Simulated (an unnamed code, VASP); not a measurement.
**Two plane-wave programs on Ge**

The input INCAR:

```
SYSTEM = Ge
PREC = Accurate
ENCUT = 520
EDIFF = 1E-6
ISMEAR = -1
SIGMA = 0.05
LREAL = .FALSE.
LASPH = .TRUE.
NELM = 100
ALGO = Normal
ISIF = 2
LWAVE = .FALSE.
LCHARG = .TRUE.
GGA = PE
LELF = .TRUE.
LVHAR = .TRUE.
NBANDS = 36
```

File KPOINTS:

```
Automatic mesh
0
G
  7 7 7
  0 0 0
```

POSCAR

```
Ge
1.0
    0.0000000000      2.9048514179      5.1495445635
    2.6479180176      0.0000000000      5.1495445635
    2.6479180176      2.9048514179      0.0000000000
Ge
4
Direct
    0.7264900000      0.2735100000      0.7264900000
    0.2735100000      0.7264900000      0.2735100000
    0.2181330000      0.2181330000      0.7818670000
    0.7818670000      0.7818670000      0.2181330000
```

The input input.yaml:

```yaml
crystal:
  lattice:
    - [0.0, 2.9048514179, 5.1495445635]
    - [2.6479180176, 0.0, 5.1495445635]
    - [2.6479180176, 2.9048514179, 0.0]
  atoms:
    - { symbol: Ge, position: [0.72649, 0.27351, 0.72649] }
    - { symbol: Ge, position: [0.27351, 0.72649, 0.27351] }
    - { symbol: Ge, position: [0.218133, 0.218133, 0.781867] }
    - { symbol: Ge, position: [0.781867, 0.781867, 0.218133] }
hamiltonian:
  xc: pbe
  pseudopotentials: { kind: paw }
kpoints:
  mp_grid: { grid: [7, 7, 7] }
scf:
  occupations: { method: fermi_dirac, width: 0.05 }
output:
  forces: true
  stress: true
  eigenvalues: true
  write_density: true
  write_potential: true
  elf: true
  volumetric_format: npy
```

Alike in both runs: task single point; functional PBE; k mesh 7 × 7 × 7; occupations fermi-dirac, width 0.05 eV; no spin polarisation.

|  | VASP | unnamed code |
| --- | --- | --- |
| version | VASP 6.6.1 | unnamed code |
| potentials or method | VASP PAW PBE potentials, release 64 (Ge_d) | unnamed-code PAW |
| plane-wave cutoff (eV) | 520 | 420 |
| valence electrons in the cell | 56 | 56 |

```tsv
	VASP	unnamed code	unnamed code less VASP
gap on the k mesh at the Fermi level (eV)	none	none	-
pressure (GPa)	-1.3	-1.2	+0.07
traceless stress, the component that is largest in VASP (GPa)	-0.53	-0.53	0.000
rms of the force components (eV/Å)	0.026	0.025	-0.0005
```

Atom by atom the forces differ by 0.001 eV/Å (rms over components). A gap of «none» marks a metal or a gap that the smearing closes. With one functional, cell and mesh, what is left measures potentials, basis and numerics.

Run times:

- unnamed code: 13 s of wall time on 2 threads of an Intel Xeon at 2.5 GHz (Skylake/Cascade Lake), started by `dft run input.yaml --threads 2 --pin off --max-ram 5120MiB --backend cpu --events-out ev --progress --plain --runs-dir out`.

Each time is that of a single run on a host shared with other jobs, which can slow it. A run may also have computed things that aren't shown. The unnamed code was a development build.
